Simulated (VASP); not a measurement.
# Ga16Sb16H (a cell with a defect) in VASP: single point with PBE

Aim: the single point of Ga16Sb16H (a cell with a defect) with PBE.

Everything below comes from runs of VASP 6.6.1. Logs are shortened: lines on timing, memory, paths and dates and some standing lists are left out, and cuts for length are marked.

### Step 1. The cell of the first run

The cell holds a defect, 33 atoms: a = 10.766 Å, b = 10.766 Å, c = 10.766 Å, α = 109.47°, β = 109.47°, γ = 109.47°.

### Step 2. Single point, PBE (with an interstitial atom, then relaxed in part)

The input, INCAR:

```
PREC = Accurate
ENCUT = 520
EDIFF = 1E-6
ISMEAR = 0
SIGMA = 0.1
LREAL = Auto
LASPH = T
NELM = 80
ALGO = Normal
ISIF = 2
LWAVE = F
LCHARG = F
GGA = PE
NBANDS = 166
KPAR = 8
```

The input, KPOINTS:

```
regular mesh
0
Gamma
  3 3 3
```

The input, POSCAR:

```
Ga16Sb16H
1.0
    6.2154872463     -6.2154872463     -6.2154872463
   -6.2154872463     -6.2154872463      6.2154872463
   -6.2154872463      6.2154872463     -6.2154872463
Ga Sb H
16 16 1
Direct
    0.2384571804      0.2386369244      0.4927755991
    0.2535151765      0.5012007219      0.2526262632
    0.2506621700      0.7502271046      0.0026858661
    0.0015880971      0.2520386666      0.7535950559
    0.2518603328      0.0017684302      0.7535921325
    0.0018588148      0.5011887440      0.4975500275
    0.0003446227      0.7514104502      0.2529510461
    0.7500618073      0.2508484328      0.0026928092
    1.0002576769      1.0004280312      0.9967889057
    0.7633873824      0.5011690815      0.7551902896
    0.7484400622      0.7486290915      0.5000884077
    0.5010297087      0.2536817051      0.2526248138
    0.7512355101      0.0005195387      0.2529519296
    0.5009978090      0.5011681473     -0.0098022098
    0.5009957506      0.7635753061      0.7552075001
    0.5010164722      0.0020419976      0.4975555935
   -0.0020107713      0.2513538360      0.5023265398
    0.0020086981      0.5011382352      0.2482711762
    0.0038948729      0.7543161247      0.0052577246
    0.7507839747      0.2480477058      0.7521478828
   -0.0000711522      0.0001073119      0.7472542902
    0.7542379813      0.5011827441      0.5014201876
    0.7482278500      0.7484027106      0.2479552238
    0.5009683842      0.2539155383      0.0006961426
    0.7541540426      0.0040825308      0.0052677901
    0.5009160327      0.5011058958      0.7119761584
    0.5009900356      0.7544221264      0.5014437344
    0.2478734099      0.2480360086      0.2483210908
    0.5009562500      0.0021646787      0.2482660377
    0.2537432844      0.5011403298      0.0006940440
    0.2478615498      0.7509592575      0.7521444198
    0.2511779008     -0.0018298538      0.5023228372
    0.5007690092      0.5009450550      0.5438221899
```

Potentials or basis: VASP PAW PBE potentials, release 64 (Ga_d, Sb, H).

Run with:

```bash
$ cat potpaw_PBE.64/Ga_d/POTCAR potpaw_PBE.64/Sb/POTCAR potpaw_PBE.64/H/POTCAR > POTCAR
$ mpirun -np 8 vasp_std > vasp.out
```

OUTCAR:

```text
PREC = Accurate
   ENCUT = 520
   EDIFF = 1E-6
   ISMEAR = 0
   LREAL = Auto
   LASPH = T
   NELM = 80
   ISIF = 2
   GGA = PE

 ion  position               nearest neighbor table
   1  0.238  0.239  0.493-  32 2.67  17 2.67  28 2.70  26 2.71
   2  0.254  0.501  0.253-  27 2.69  28 2.69  18 2.69  30 2.71
   3  0.251  0.750  0.003-  19 2.68  29 2.68  30 2.69  31 2.69
   4  0.002  0.252  0.754-  20 2.68  21 2.68  30 2.69  17 2.69
   5  0.252  0.002  0.754-  31 2.68  21 2.68  24 2.69  32 2.69
   6  0.002  0.501  0.498-  22 2.68  18 2.68  31 2.69  17 2.69
[... 17 lines left out ...]
  24  0.501  0.254  0.001-   8 2.69   5 2.69  14 2.70  12 2.71
  25  0.754  0.004  0.005-  15 2.67   8 2.68  13 2.69   9 2.69
  26  0.501  0.501  0.712-  33 1.81  15 2.71  10 2.71   1 2.71  14 2.99
  27  0.501  0.754  0.501-  16 2.68  11 2.69   2 2.69  15 2.70
  28  0.248  0.248  0.248-   9 2.68  12 2.69   2 2.69   1 2.70
  29  0.501  0.002  0.248-  16 2.68  13 2.68   3 2.68  12 2.69
  30  0.254  0.501  0.001-   3 2.69   4 2.69  14 2.70   2 2.71
  31  0.248  0.751  0.752-  15 2.67   5 2.68   3 2.69   6 2.69
  32  0.251  0.998  0.502-   1 2.67   7 2.68   5 2.69  16 2.69
  33  0.501  0.501  0.544-  26 1.81

  LATTYP: Found a body centered cubic cell.
 ALAT       =    12.4309744926

  Lattice vectors:

 A1 = (   6.2154872463,  -6.2154872463,  -6.2154872463)
 A2 = (  -6.2154872463,  -6.2154872463,   6.2154872463)
 A3 = (  -6.2154872463,   6.2154872463,  -6.2154872463)

Analysis of symmetry for initial positions (statically):
=====================================================================
 Subroutine PRICEL returns:
 Original cell was already a primitive cell.

 Routine SETGRP: Setting up the symmetry group for a
 body centered cubic supercell.

 Subroutine GETGRP returns: Found  1 space group operations
 (whereof  1 operations were pure point group operations)
 out of a pool of 48 trial point group operations.

The static configuration has the point symmetry C_1 .

Analysis of symmetry for dynamics (positions and initial velocities):
=====================================================================
 Subroutine PRICEL returns:
 Original cell was already a primitive cell.

 Routine SETGRP: Setting up the symmetry group for a
 body centered cubic supercell.

 Subroutine GETGRP returns: Found  1 space group operations
 (whereof  1 operations were pure point group operations)
 out of a pool of 48 trial point group operations.

The dynamic configuration has the point symmetry C_1 .

[... 154 lines left out ...]
   NFREE  =      0    steps in history (QN), initial steepest desc. (CG)
   ISIF   =      2    stress and relaxation
   ISYM   =      2    0-nonsym 1-usesym 2-fastsym
   POTIM  = 0.5000    time-step for ionic-motion
   TEBEG  =    0.0;   TEEND  =   0.0 temperature during run
   PSTRESS=    0.0 pullay stress
   NELECT =     289.0000    total number of electrons
   NUPDOWN=      -1.0000    fix difference up-down
   EMIN   =  10.00;   EMAX   =-10.00  energy-range for DOS
   EFERMI =   0.00;   METHOD = LEGACY
   ISMEAR =     0;   SIGMA  =   0.10  broadening in eV -4-tet -1-fermi 0-gaus
   EFERMI_NEDOS =   21; number of points for ismear=-14 and -15
   IALGO  =     38    algorithm
   IMIX   =      4    mixing-type and parameters
     AMIX     =   0.40;   BMIX     =  1.00
     AMIX_MAG =   1.60;   BMIX_MAG =  1.00
  volume/ion in A,a.u.               =      29.11       196.41
  Fermi-wavevector in a.u.,A,eV,Ry     =   1.097014  2.073056 16.373799  1.203440
  Thomas-Fermi vector in A             =   2.233367
   LORBIT       =      0    0 simple, 1 ext, 2 COOP (PROOUT), +10 PAW based schemes
   GGA     = PE    functional components
   LHFCALC =     F    Hartree Fock is set to
   AEXX    =    0.0000 exact exchange contribution
   IVDW    =     0    specifies the selected vdW correction
   LEPSILON=     F    determine dielectric tensor
   LRPA    =     F    only Hartree local field effects (RPA)
 non-spin polarized calculation
 Gauss-broadening in eV      SIGMA  =   0.10
  energy-cutoff  :      520.00
  volume of cell :      960.47
 maximum number of plane-waves:     25939
   NGX = 41   NGY = 41   NGZ = 41

 number of electron     289.0000006 magnetization

 Free energy of the ion-electron system (eV)
  ---------------------------------------------------
  ext. energy  EPLUGINS =         0.00000000
  ---------------------------------------------------
  free energy    TOTEN  =      -119.75500082 eV

  energy without entropy =     -119.71480180  energy(sigma->0) =     -119.73490131

 E-fermi :   4.4185     XC(G=0):  -8.9094

 val. band max:        4.4086728552   @ k =   0.0000   0.3333  -0.3333
 cond. band min:       4.4447191906   @ k =   0.3333   0.3333   0.0000
 fundamental gap:      0.0360463354
 Fermi energy:         4.4184590786

 k-point     1 :       0.0000    0.0000    0.0000
  band No.  band energies     occupation
      1     -10.5747      2.00000
      2     -10.5713      2.00000
      3     -10.5713      2.00000
      4     -10.5642      2.00000
      5     -10.5638      2.00000
      6     -10.5637      2.00000
[... 2215 lines left out ...]
    155       6.4659      0.00000
    156       6.6799      0.00000
 [bands above 156 left out]

------------------------ aborting loop because EDIFF is reached ----------------------------------------

  FORCE on cell =-STRESS in cart. coord.  units (eV):
  Direction    XX          YY          ZZ          XY          YZ          ZX
  --------------------------------------------------------------------------------------
  -------------------------------------------------------------------------------------
  Total        2.4999291      2.5104857      2.5062577      0.7384775      0.7354664     -0.7429175
  in kB        4.1701602      4.1877698      4.1807171      1.2318628      1.2268398     -1.2392692
  external PRESSURE =       4.1795490 kB  Pullay stress =       0.0000000 kB

 VOLUME and BASIS-vectors are now :
 -----------------------------------------------------------------------------
  energy-cutoff  :      520.00
  volume of cell :      960.47
      direct lattice vectors                 reciprocal lattice vectors
     6.215487246 -6.215487246 -6.215487246     0.000000000 -0.080444216 -0.080444216
    -6.215487246 -6.215487246  6.215487246    -0.080444216 -0.080444216  0.000000000
    -6.215487246  6.215487246 -6.215487246    -0.080444216  0.000000000 -0.080444216

 POSITION                                       TOTAL-FORCE (eV/Angst)
 -----------------------------------------------------------------------------------
     -3.06396      0.09747     -3.06172         0.001034     -0.002275      0.000460
     -3.10968     -3.12073     -0.03071         0.001837      0.000227     -0.000058
     -3.12173     -6.20432      3.08835        -0.001152      0.000403     -0.000526
     -6.24063      3.10755     -3.12729         0.000283      0.003169     -0.000507
     -3.12950      3.10752     -6.23839        -0.000090      0.003180      0.000196
     -6.19609     -0.03417      0.01106        -0.000458      0.001961      0.000806
[... 25 lines left out ...]
     -7.76510     -4.64313      1.52074         0.004422      0.004158     -0.009453
     -3.38121     -2.84602     -3.37903         0.036798     -0.036164      0.036694
 -----------------------------------------------------------------------------------
    total drift:                               -0.008831     -0.046489     -0.003014

  FREE ENERGIE OF THE ION-ELECTRON SYSTEM (eV)
  ---------------------------------------------------
  free  energy   TOTEN  =      -119.7550008167 eV

  energy  without entropy=     -119.7148018023  energy(sigma->0) =     -119.73490131
```

OSZICAR:

```text
N       E                     dE             d eps       ncg     rms          rms(c)
DAV:   1     0.313486902454E+04    0.31349E+04   -0.11579E+05  4728   0.217E+03
DAV:   2     0.548066941006E+03   -0.25868E+04   -0.25345E+04  4968   0.614E+02
DAV:   3    -0.469148378524E+02   -0.59498E+03   -0.55439E+03  5376   0.204E+02
DAV:   4    -0.116914532398E+03   -0.70000E+02   -0.68008E+02  5676   0.623E+01
DAV:   5    -0.120565788979E+03   -0.36513E+01   -0.36107E+01  6352   0.150E+01    0.135E+01
DAV:   6    -0.119892517391E+03    0.67327E+00   -0.26776E+00  6312   0.706E+00    0.701E+00
DAV:   7    -0.119729212498E+03    0.16330E+00   -0.12343E+00  5150   0.298E+00    0.160E+00
DAV:   8    -0.119742433328E+03   -0.13221E-01   -0.22457E-01  5410   0.251E+00    0.522E-01
DAV:   9    -0.119750375710E+03   -0.79424E-02   -0.46826E-02  5404   0.141E+00    0.198E-01
DAV:  10    -0.119753062825E+03   -0.26871E-02   -0.10371E-02  5244   0.110E+00    0.877E-02
DAV:  11    -0.119754493425E+03   -0.14306E-02   -0.38199E-03  5376   0.371E-01    0.494E-02
DAV:  12    -0.119754937155E+03   -0.44373E-03   -0.13977E-03  5104   0.258E-01    0.239E-02
DAV:  13    -0.119754972358E+03   -0.35203E-04   -0.31598E-04  5104   0.221E-01    0.772E-03
DAV:  14    -0.119754996472E+03   -0.24115E-04   -0.21128E-04  7194   0.671E-02    0.462E-03
DAV:  15    -0.119754999864E+03   -0.33918E-05   -0.17091E-05  5016   0.263E-02    0.266E-03
DAV:  16    -0.119755000817E+03   -0.95267E-06   -0.32503E-06  3890   0.249E-02
   1 F= -.11975500E+03 E0= -.11973490E+03  d E =-.401990E-01
```

Wall time 17 min (8 MPI ranks of Intel Xeon Platinum 8259CL at 2.50GHz (Skylake/Cascade Lake), shared host); peak memory 1.9 GiB.

What came out:

- Free energy: -119.7550 eV
- Pressure: 0.4 GPa
- Largest force: 0.063 eV/Å
- Band gap on the k mesh: zero (an odd number of electrons rules out a gap without spin polarisation)

Forces in eV/Å, atoms in the order of the input:
```
Ga   0.001 -0.002  0.000
Ga   0.002  0.000  0.000
Ga  -0.001  0.000 -0.001
Ga   0.000  0.003 -0.001
Ga   0.000  0.003  0.000
Ga   0.000  0.002  0.001
Ga   0.000  0.002 -0.002
Ga   0.000  0.001 -0.001
Ga   0.000  0.000  0.000
Ga   0.001  0.000  0.002
Ga   0.001  0.001  0.001
Ga   0.001  0.000  0.002
Ga  -0.002  0.002  0.001
Ga   0.001  0.000  0.001
Ga   0.001  0.000  0.000
Ga   0.001  0.002 -0.001
Sb  -0.007  0.003  0.004
Sb   0.004 -0.009  0.005
Sb  -0.004  0.001 -0.004
Sb   0.004  0.005 -0.010
Sb   0.004 -0.005  0.006
Sb   0.001 -0.003 -0.009
Sb   0.008  0.012  0.009
Sb  -0.012 -0.008  0.006
Sb  -0.005 -0.001 -0.003
Sb  -0.037  0.029 -0.037
Sb  -0.006 -0.003  0.001
Sb   0.006  0.010  0.005
Sb   0.003 -0.009  0.005
Sb   0.004 -0.010 -0.011
Sb  -0.009  0.005  0.003
Sb   0.004  0.004 -0.009
H    0.037 -0.036  0.037
```

Stress tensor (GPa, compression positive):
```
 0.42  0.12 -0.12
 0.12  0.42  0.12
-0.12  0.12  0.42
```

Caveat: the cell differs from its parent crystal (with an interstitial atom, then relaxed in part); spin-orbit coupling is left out, which moves the levels of the heavy elements; an odd number of electrons without spin polarisation forces a metal; a magnetic or distorted state may lie lower.

The gap in the log of VASP goes by the Fermi energy; the results here count the filled bands.